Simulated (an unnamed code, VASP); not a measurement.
CuI: VASP beside the unnamed code

```xyz
2
Lattice="0.0000 2.9693 2.9693 2.9693 0.0000 2.9693 2.9693 2.9693 0.0000" Properties=species:S:1:pos:R:3 pbc="T T T"
Cu    0.0000    0.0000    0.0000
I     1.4847    1.4847    1.4847
```

Alike in both runs: task single point; functional PBE0; k mesh 6 × 6 × 6; no spin polarisation.

```csv
,VASP,unnamed code
version,VASP 6.6.1,unnamed code
potentials or method,"VASP PAW PBE potentials, release 64 (Cu, I)","scalar-relativistic, plane waves, PAW"
plane-wave cutoff (eV),520,420
occupations,"gaussian, width 0.01 eV",fixed
valence electrons in the cell,18,36
```

```tsv
	VASP	unnamed code	unnamed code less VASP
gap on the k mesh at the Fermi level (eV)	3.39	3.42	+0.027
least direct gap on the mesh (eV)	3.39	3.42	+0.027
pressure (GPa)	3.1	3.4	+0.27
```

VASP's potentials hold 18 valence electrons a cell and the unnamed code's 36, so a difference there can come from the potentials and not from the codes. The unnamed code's warnings: stress exchange threshold loose, stress scf threshold loose.

Spin-orbit coupling is off throughout.

Cost of the runs:

|  | VASP | unnamed code |
| --- | --- | --- |
| wall time | not given | 64 s |
| run on | 1 core | 4 threads |
| processor | AMD EPYC 7R13 | Arm Neoverse N1 |
| launch command | `mpirun -np 1 vasp_std > vasp.out` | `dft run input.yaml --threads 4 --pin off --max-ram 12288MiB --backend cpu --events-out ev --progress --plain --runs-dir out` |

Each time is that of a single run on a shared host, so it is rough. A run may also have computed things that aren't shown. The unnamed code was a development build.
